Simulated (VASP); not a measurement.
Write the native input for VASP 6.6.1 that does the following.

| Item | Value |
| --- | --- |
| Task | single point |
| Functional | PBEsol |
| Potentials or basis | VASP PAW PBE potentials, release 64 (Ni_sv_GW, O) |
| Cutoff | 700 eV |
| k mesh | 11 × 11 × 6 |
| Occupations | fermi-dirac, width 0.05 eV |
| Spin | collinear spin, ferromagnetic start |
| Starting moments | [1.0, 0.0, 0.0] μB |
| Dipole correction | no |
| Further INCAR settings | ALGO = Normal; EDIFF = 1e-06; NBANDS = 26 |

The structure of NiO2 lies in POSCAR:

```
NiO2
1.0
    2.7416478363      0.0000000000      0.0000000000
   -1.3708239181      2.3743366745      0.0000000000
    0.0000000000      0.0000000000      4.5239960771
Ni O
1 2
Direct
    0.0000000000      0.0000000000      0.5000000000
    0.3333333333      0.6666666667      0.2939610000
    0.6666666667      0.3333333333      0.7060390000
```

One way to write it, as run:

INCAR

```
SYSTEM = NiO2
PREC = Accurate
ENCUT = 700
EDIFF = 1E-6
ISMEAR = -1
SIGMA = 0.05
LREAL = .False.
LASPH = .True.
NELM = 200
ALGO = Normal
ISIF = 2
LWAVE = .False.
LCHARG = .False.
ISPIN = 2
MAGMOM = 1 0 0
LORBIT = 11
LMAXMIX = 4
GGA = PS
NBANDS = 26
GGA_COMPAT = .False.
```

KPOINTS

```
regular mesh
0
Gamma
  11 11 6
  0 0 0
```

Potentials or basis: VASP PAW PBE potentials, release 64 (Ni_sv_GW, O).

Launch:

```bash
$ cat potpaw_PBE.64/Ni_sv_GW/POTCAR potpaw_PBE.64/O/POTCAR > POTCAR
$ mpirun -np 1 vasp_std > vasp.out
```

It gave:

| Property | Result |
| --- | --- |
| Pressure | 8.6 GPa |
| Largest force | 0.452 eV/Å |
| Band gap on the k mesh | 0.95 eV (least direct gap 1.25 eV) |
| Net moment | 0.00 μB per cell |
| Valence electrons inside the program's atomic spheres | Ni 16.46; O 4.94 |

Caveat: the stress differs along the axes, from 5 to 11 GPa; the moments typed at the start vanished in this run; the PAW data sets were made with another functional, which shifts forces and pressure a little.

Wall time 86 s on 1 thread of Intel(R) Xeon(R) 6975P-C (Granite Rapids), with other jobs on the host, peak memory 0.3 GiB.
